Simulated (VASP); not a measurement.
# BP in VASP: single point with PBE+D3(BJ)

Aim: the single point of BP with PBE+D3(BJ).

All numbers are computed with VASP 6.6.1; they aren't measurements. Logs are shortened: lines on timing, memory, paths and dates and some standing lists are left out, and cuts for length are marked.

## (1) The cell of the first run

The cell holds a slab with vacuum, 4 atoms: a = 3.206 Å, b = 3.206 Å, c = 32.600 Å, α = 90.00°, β = 90.00°, γ = 120.00°.

## (2) Single point, PBE+D3(BJ)

Input file INCAR:

```
SYSTEM = BP
PREC     = Accurate       ! precision mode
ENCUT    = 420            ! plane-wave cutoff, eV
EDIFF    = 1E-6           ! SCF threshold, eV
ISMEAR   = 0              ! smearing method
SIGMA    = 0.02           ! smearing width, eV
LREAL    = .FALSE.        ! projectors in reciprocal space
LASPH    = .TRUE.         ! aspherical terms in the spheres
NELM     = 120            ! most SCF steps
ALGO     = Normal         ! electronic algorithm
ISIF     = 2              ! what is computed and relaxed
LWAVE    = .FALSE.        ! write WAVECAR
LCHARG   = .TRUE.         ! write CHGCAR
LDIPOL   = .TRUE.       
IDIPOL   = 3            
DIPOL    = 0.5 0.5 0.500
GGA      = PE             ! functional
IVDW     = 12             ! dispersion correction
LELF     = .TRUE.         ! ELF
LVHAR    = .TRUE.       
LVACPOTAV= .TRUE.       
NBANDS   = 16             ! bands
GGA_COMPAT= .FALSE.      
NELMDL   = -8
```

Input file KPOINTS:

```
Automatic mesh
0
G
  12 12 1
  0 0 0
```

Input file POSCAR:

```
BP
1.0
    3.2058210684      0.0000000000      0.0000000000
   -1.6029105342      2.7763224852      0.0000000000
    0.0000000000      0.0000000000     32.6000000000
B P
2 2
Direct
    0.3333333334      0.6666666667      0.4434114829
    0.1666666666      0.3333333333      0.5565885171
    0.6663055958      0.3326111915      0.4434691646
    0.8336944042      0.6673888085      0.5565308354
```

Potentials or basis: VASP PAW PBE potentials, release 64 (B, P).

The run is started by

```
cat potpaw_PBE.64/B/POTCAR potpaw_PBE.64/P/POTCAR > POTCAR
mpirun -np 1 vasp_std > vasp.out
```

OUTCAR:

```text
SYSTEM = BP
   PREC = Accurate
   ENCUT = 420
   EDIFF = 1E-6
   ISMEAR = 0
   LREAL = .FALSE.
   LASPH = .TRUE.
   NELM = 120
   ISIF = 2
   GGA = PE
   IVDW = 12
   NELMDL = -8
 IVDW          = 12

 ion  position               nearest neighbor table
   1  0.333  0.667  0.443-   3 1.85   3 1.85   3 1.85
   2  0.167  0.333  0.557-   4 1.85   4 1.85   4 1.85
   3  0.666  0.333  0.443-   1 1.85   1 1.85   1 1.85
   4  0.834  0.667  0.557-   2 1.85   2 1.85   2 1.85

  LATTYP: Found a hexagonal cell.
 ALAT       =     3.2058210684
 C/A-ratio  =    10.1690017329

  Lattice vectors:

 A1 = (   3.2058210684,   0.0000000000,   0.0000000000)
 A2 = (  -1.6029105342,   2.7763224852,   0.0000000000)
 A3 = (   0.0000000000,   0.0000000000,  32.6000000000)

Analysis of symmetry for initial positions (statically):
=====================================================================
 Subroutine PRICEL returns:
 Original cell was already a primitive cell.

 Routine SETGRP: Setting up the symmetry group for a
 hexagonal supercell.

 Subroutine GETGRP returns: Found  4 space group operations
 (whereof  2 operations were pure point group operations)
 out of a pool of 24 trial point group operations.

The static configuration has the point symmetry C_1h.
 The point group associated with its full space group is C_2h.

Analysis of symmetry for dynamics (positions and initial velocities):
=====================================================================
 Subroutine PRICEL returns:
 Original cell was already a primitive cell.

 Routine SETGRP: Setting up the symmetry group for a
 hexagonal supercell.

 Subroutine GETGRP returns: Found  4 space group operations
 (whereof  2 operations were pure point group operations)
 out of a pool of 24 trial point group operations.

The dynamic configuration has the point symmetry C_1h.
 The point group associated with its full space group is C_2h.

 Subroutine INISYM returns: Found  4 space group operations
 (whereof  2 operations are pure point group operations),
 and found     1 'primitive' translations

----------------------------------------------------------------------------------------

                                     Primitive cell

  volume of cell :     290.1528

  direct lattice vectors                    reciprocal lattice vectors
     3.205821068  0.000000000  0.000000000     0.311932568  0.180094352  0.000000000
    -1.602910534  2.776322485  0.000000000     0.000000000  0.360188705  0.000000000
     0.000000000  0.000000000 32.600000000     0.000000000  0.000000000  0.030674847

  length of vectors
     3.205821068  3.205821068 32.600000000     0.360188705  0.360188705  0.030674847

  position of ions in fractional coordinates (direct lattice)
     0.333333333  0.666666667  0.443411483
     0.166666667  0.333333333  0.556588517
     0.666305596  0.332611191  0.443469165
     0.833694404  0.667388809  0.556530835

  ion indices of the primitive-cell ions
   primitive index   ion index
                 1           1
                 2           2
                 3           3
                 4           4

----------------------------------------------------------------------------------------

 KPOINTS: Automatic mesh

Automatic generation of k-mesh.
 Grid dimensions read from file:
 generate k-points for:   12   12    1

 Generating k-lattice:

  Cartesian coordinates                     Fractional coordinates (reciprocal lattice)
     0.025994381  0.015007863  0.000000000     0.083333333  0.000000000  0.000000000
     0.000000000  0.030015725  0.000000000     0.000000000  0.083333333  0.000000000
     0.000000000  0.000000000  0.030674847     0.000000000  0.000000000  1.000000000

  Length of vectors
     0.030015725  0.030015725  0.030674847

  Shift w.r.t. Gamma in fractional coordinates (k-lattice)
     0.000000000  0.000000000  0.000000000

 Subroutine IBZKPT returns following result:
 ===========================================

 Found     43 irreducible k-points:

 Following reciprocal coordinates:
            Coordinates               Weight
  0.000000  0.000000  0.000000      1.000000
  0.083333 -0.000000  0.000000      4.000000
  0.000000  0.083333  0.000000      2.000000
  0.166667 -0.000000  0.000000      4.000000
  0.000000  0.166667  0.000000      2.000000
  0.250000 -0.000000  0.000000      4.000000
[... 16 lines left out ...]
 -0.083333  0.416667  0.000000      4.000000
 -0.416667  0.333333  0.000000      4.000000
 [... further k-points ...]
   k-points           NKPTS =     43   k-points in BZ     NKDIM =     43   number of bands    NBANDS=     16
   number of dos      NEDOS =    301   number of ions     NIONS =      4
   total plane-waves  NPLWV = 129024
   dimension x,y,z NGX =    24 NGY =   24 NGZ =  224
   dimension x,y,z NGXF=    48 NGYF=   48 NGZF=  448
   ions per type =               2   2
   NGX,Y,Z   is equivalent  to a cutoff of  12.45, 12.45, 11.42 a.u.
   NGXF,Y,Z  is equivalent  to a cutoff of  24.89, 24.89, 22.85 a.u.
 SYSTEM =  BP
   PREC   = accura    normal or accurate (medium, high low for compatibility)
   ISTART =      0    job   : 0-new  1-cont  2-samecut
   ICHARG =      2    charge: 1-file 2-atom 10-const
   ISPIN  =      1    spin polarized calculation?
   LNONCOLLINEAR =      F non collinear calculations
   LSORBIT =      F    spin-orbit coupling
   LASPH  =      T    aspherical Exc in radial PAW
   ENCUT  =  420.0 eV  30.87 Ry    5.56 a.u.   5.36  5.36 54.48*2*pi/ulx,y,z
   NELM   =    120;   NELMIN=  2; NELMDL= -8     # of ELM steps
   EDIFF  = 0.1E-05   stopping-criterion for ELM
   LREAL  =      F    real-space projection
   EDIFFG = 0.1E-04   stopping-criterion for IOM
   NSW    =      0    number of steps for IOM
   IBRION =     -1    ionic relax: 0-MD 1-quasi-New 2-CG
   NFREE  =      0    steps in history (QN), initial steepest desc. (CG)
   ISIF   =      2    stress and relaxation
   ISYM   =      2    0-nonsym 1-usesym 2-fastsym
   POTIM  = 0.5000    time-step for ionic-motion
   TEBEG  =    0.0;   TEEND  =   0.0 temperature during run
   PSTRESS=    0.0 pullay stress
   NELECT =      16.0000    total number of electrons
   NUPDOWN=      -1.0000    fix difference up-down
   EMIN   =  10.00;   EMAX   =-10.00  energy-range for DOS
   EFERMI =   0.00;   METHOD = LEGACY
   ISMEAR =     0;   SIGMA  =   0.02  broadening in eV -4-tet -1-fermi 0-gaus
   EFERMI_NEDOS =   21; number of points for ismear=-14 and -15
   IALGO  =     38    algorithm
   IMIX   =      4    mixing-type and parameters
     AMIX     =   0.40;   BMIX     =  1.00
     AMIX_MAG =   1.60;   BMIX_MAG =  1.00
  volume/ion in A,a.u.               =      72.54       489.51
  Fermi-wavevector in a.u.,A,eV,Ry     =   0.623121  1.177528  5.282871  0.388280
  Thomas-Fermi vector in A             =   1.683217
   LORBIT       =      0    0 simple, 1 ext, 2 COOP (PROOUT), +10 PAW based schemes
   GGA     = PE    functional components
   LHFCALC =     F    Hartree Fock is set to
   AEXX    =    0.0000 exact exchange contribution
   IVDW    =    12    specifies the selected vdW correction
   LEPSILON=     F    determine dielectric tensor
   LRPA    =     F    only Hartree local field effects (RPA)
 non-spin polarized calculation
 Gauss-broadening in eV      SIGMA  =   0.02
  energy-cutoff  :      420.00
  volume of cell :      290.15
 maximum number of plane-waves:      5761
 NGX is ok and might be reduce to    24
   NGX = 11   NGY = 11   NGZ =109

 dipolmoment           0.000000      0.000000     -0.000000 electrons x Angstroem

 number of electron      16.0000002 magnetization

 dipolmoment           0.000000      0.000000      0.000000 electrons x Angstroem

 Free energy of the ion-electron system (eV)
  ---------------------------------------------------
  ext. energy  EPLUGINS =         0.00000000
  ---------------------------------------------------
  free energy    TOTEN  =       -24.30627502 eV

  energy without entropy =      -24.30627502  energy(sigma->0) =      -24.30627502

 E-fermi :  -2.7458     XC(G=0):  -2.3764

 val. band max:       -2.8821506160   @ k =   0.3333   0.3333   0.0000
 cond. band min:      -2.5765980063   @ k =   0.3333   0.3333   0.0000
 fundamental gap:      0.3055526097
 Fermi energy:        -2.7457837677

 k-point     1 :       0.0000    0.0000    0.0000
  band No.  band energies     occupation
      1     -16.9795      2.00000
      2     -16.7891      2.00000
      3      -7.9192      2.00000
      4      -6.7320      2.00000
      5      -4.8318      2.00000
      6      -4.8268      2.00000
[... 8 lines left out ...]
     15       1.9575      0.00000
     16       2.2745      0.00000

 k-point     2 :       0.0833   -0.0000    0.0000
  band No.  band energies     occupation
      1     -16.8729      2.00000
      2     -16.6835      2.00000
      3      -7.8019      2.00000
      4      -6.6204      2.00000
      5      -5.3704      2.00000
      6      -5.3182      2.00000
[... 8 lines left out ...]
     15       2.0999      0.00000
     16       2.3704      0.00000

 k-point     3 :       0.0000    0.0833    0.0000
  band No.  band energies     occupation
      1     -16.8729      2.00000
      2     -16.6835      2.00000
      3      -7.8024      2.00000
      4      -6.6198      2.00000
      5      -5.3767      2.00000
      6      -5.3405      2.00000
[... 8 lines left out ...]
     15       2.1004      0.00000
     16       2.3696      0.00000
[... 362 lines left out ...]
 k-point    23 :      -0.0833    0.4167    0.0000
  band No.  band energies     occupation
      1     -14.8929      2.00000
      2     -14.7326      2.00000
      3     -10.3308      2.00000
      4     -10.2244      2.00000
      5      -7.0470      2.00000
      6      -6.9661      2.00000
[... 8 lines left out ...]
     15       4.7947      0.00000
     16       5.0416      0.00000

 k-point    24 :      -0.4167    0.3333    0.0000
  band No.  band energies     occupation
      1     -14.8930      2.00000
      2     -14.7341      2.00000
      3     -10.3383      2.00000
      4     -10.2001      2.00000
      5      -7.0457      2.00000
      6      -6.9883      2.00000
[... 8 lines left out ...]
     15       4.7899      0.00000
     16       5.0408      0.00000

 [... further k-points ...]

------------------------ aborting loop because EDIFF is reached ----------------------------------------

 Edisp (eV)   -0.69965

 E8    (eV) :    -0.2643

  FORCE on cell =-STRESS in cart. coord.  units (eV):
  Direction    XX          YY          ZZ          XY          YZ          ZX
  --------------------------------------------------------------------------------------
  -------------------------------------------------------------------------------------
  Total      -0.31150    -0.36703    -0.00181     0.00000     0.12397     0.00000
  in kB      -1.72006    -2.02668    -0.00997     0.00000     0.68452     0.00000
  external pressure =       -1.25 kB  Pullay stress =        0.00 kB

 VOLUME and BASIS-vectors are now :
 -----------------------------------------------------------------------------
  energy-cutoff  :      420.00
  volume of cell :      290.15
      direct lattice vectors                 reciprocal lattice vectors
     3.205821068  0.000000000  0.000000000     0.311932568  0.180094352  0.000000000
    -1.602910534  2.776322485  0.000000000     0.000000000  0.360188705  0.000000000
     0.000000000  0.000000000 32.600000000     0.000000000  0.000000000  0.030674847

 POSITION                                       TOTAL-FORCE (eV/Angst)
 -----------------------------------------------------------------------------------
      0.00000      1.85088     14.45521         0.000000     -0.037000     -0.006785
     -0.00000      0.92544     18.14479         0.000000      0.037000      0.006785
      1.60291      0.92344     14.45709        -0.000000      0.003431      0.004911
      1.60291      1.85289     18.14291         0.000000     -0.003431     -0.004911
 -----------------------------------------------------------------------------------
    total drift:                               -0.000000      0.000000      0.000000

  FREE ENERGIE OF THE ION-ELECTRON SYSTEM (eV)
  ---------------------------------------------------
  free  energy   TOTEN  =       -25.0059225102 eV

  energy  without entropy=      -25.0059225102  energy(sigma->0) =      -25.00592251

 vacuum level on the upper side and lower side of the slab         1.983         1.983
```

Run time: 4.7 min. Hardware: 1 thread of Intel Xeon 8481C, shared host; peak memory 0.41 GiB.

Results:

- Free energy: -25.0059 eV
- Largest force: 0.038 eV/Å
- Band gap on the k mesh: 0.31 eV
- Dispersion energy per atom: -0.175 eV

Forces in eV/Å, atoms in the order of the input:
```
B    0.000 -0.037 -0.007
B    0.000  0.037  0.007
P    0.000  0.003  0.005
P    0.000 -0.003 -0.005
```

Caveat: semilocal functionals underestimate gaps, and a narrow one can read as zero.
